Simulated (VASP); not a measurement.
Write the native input for VASP 6.6.1 that does the following.

| Item | Value |
| --- | --- |
| Task | single point |
| Functional | PBE |
| Dispersion | D3(BJ) |
| Potentials or basis | VASP PAW PBE potentials, release 64 (Si) |
| Cutoff | 520 eV |
| k mesh | 2 × 2 × 2 |
| Occupations | gaussian, width 0.02 eV |
| Spin | no spin polarisation |
| Dipole correction | no |
| Further INCAR settings | LREAL = Auto; ALGO = Normal; EDIFF = 1e-06; NBANDS = 48 |

The structure of Si (a cell with a defect) lies in POSCAR:

```
Si
1.0
    0.0000000000      5.4300000000      5.4300000000
    5.4300000000      0.0000000000      5.4300000000
    5.4300000000      5.4300000000      0.0000000000
Si
17
Direct
    0.0133652855     -0.0396501842      0.0130045120
    0.1172732965      0.1197427256      0.1172499079
   -0.0117732044      0.0051144567      0.5031599448
    0.1172305709      0.1196839779      0.6454344383
   -0.0042250460      0.4985467772     -0.0043885820
    0.1369784530      0.5892578269      0.1367825046
   -0.0042687845      0.4984488950      0.5098409761
    0.1191779926      0.6332418969      0.6236002762
    0.5033340700      0.0052753223     -0.0120513812
    0.6458015654      0.1198284530      0.1170081952
    0.5032565378      0.0051939227      0.5031307551
    0.6174720074      0.1476839779      0.6171858195
    0.5100445672      0.4986784530     -0.0045587477
    0.6237658379      0.6333884899      0.1190273481
    0.4928409761      0.5213569982      0.4927148250
    0.6237694291      0.6333449355      0.6234607735
    0.2674194291      0.1986006446      0.2667835175
```

The input as run:

INCAR

```
ALGO = Normal
EDIFF = 1E-6
ENCUT = 520
GGA = PE
ISIF = 2
ISMEAR = 0
IVDW = 12
LASPH = True
LCHARG = True
LELF = True
LREAL = Auto
LVHAR = True
LWAVE = False
NBANDS = 48
NELM = 80
PREC = Accurate
SIGMA = 0.02
```

KPOINTS

```
k-points
0
Gamma
  2 2 2
```

Potentials or basis: VASP PAW PBE potentials, release 64 (Si).

Run with:

```bash
$ cat potpaw_PBE.64/Si/POTCAR > POTCAR
$ mpirun -np 1 vasp_std > vasp.out
```

Results of the run:

```yaml
Pressure: 2.1 GPa
Largest_force: 0.279 eV/Å
Band_gap_on_the_k_mesh: zero (band 34 reaches 6.90 eV, above the bottom of band 35 at 6.76 eV)
Dispersion_energy_per_atom: -0.332 eV
```

Caveat: the k points lie up to 0.50 Å⁻¹ apart.

Run time: 2.1 min on 1 thread of Intel(R) Xeon(R) 6975P-C (Granite Rapids) (shared host), peak memory 0.46 GiB.
